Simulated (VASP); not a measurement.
The system is GaP.

```
CELL_PARAMETERS angstrom
0.00000 2.72550 2.72550
2.72550 0.00000 2.72550
2.72550 2.72550 0.00000
ATOMIC_POSITIONS crystal
Ga 0.00000 0.00000 0.00000
P 0.25000 0.25000 0.25000
```

* Program: VASP 6.6.1
* Task: relaxation of cell and atoms
* Functional: PBE
* Potentials or basis: VASP PAW PBE potentials, release 64 (Ga_d, P)
* Cutoff: 500 eV
* k mesh: 8 × 8 × 8
* Occupations: gaussian, width 0.02 eV
* Spin: no spin polarisation

At the start: pressure 2.4 GPa; volume 20.25 Å³/atom.

Q: How do energy, volume and symmetry change on relaxing?

A: Over 3 steps the energy falls by 4.5 meV/atom and the volume is 20.86 Å³/atom (+3.0 %); space group F-43m (No. 216, to 0.1 Å) before and after.

Step by step:
| step | energy change (eV) | largest force (eV/Å) | pressure (GPa) | volume (Å³) |
| --- | --- | --- | --- | --- |
| 1 | 0.0000 | 0.0000 | 2.45 | 40.49 |
| 2 | -0.0069 | 0.0000 | -1.08 | 42.33 |
| 3 | -0.0090 | 0.0000 | 0.00 | 41.71 |

Final structure:
```cif
data_structure
_symmetry_space_group_name_H-M 'P 1'
_symmetry_Int_Tables_number 1
_cell_length_a 3.8928
_cell_length_b 3.8928
_cell_length_c 3.8928
_cell_angle_alpha 60.000
_cell_angle_beta 60.000
_cell_angle_gamma 60.000
_cell_volume 41.71
loop_
_atom_site_label
_atom_site_type_symbol
_atom_site_fract_x
_atom_site_fract_y
_atom_site_fract_z
_atom_site_occupancy
Ga1 Ga 0.00000 0.00000 0.00000 1
P1 P 0.25000 0.25000 0.25000 1
```

Timing: the PBE cell relaxation behind this (2 atoms in its input) took 44 s on one MPI rank of Intel Xeon 8481C. The command was `mpirun -np 1 vasp_std > vasp.out`. The host was shared with other jobs, which can slow a run.
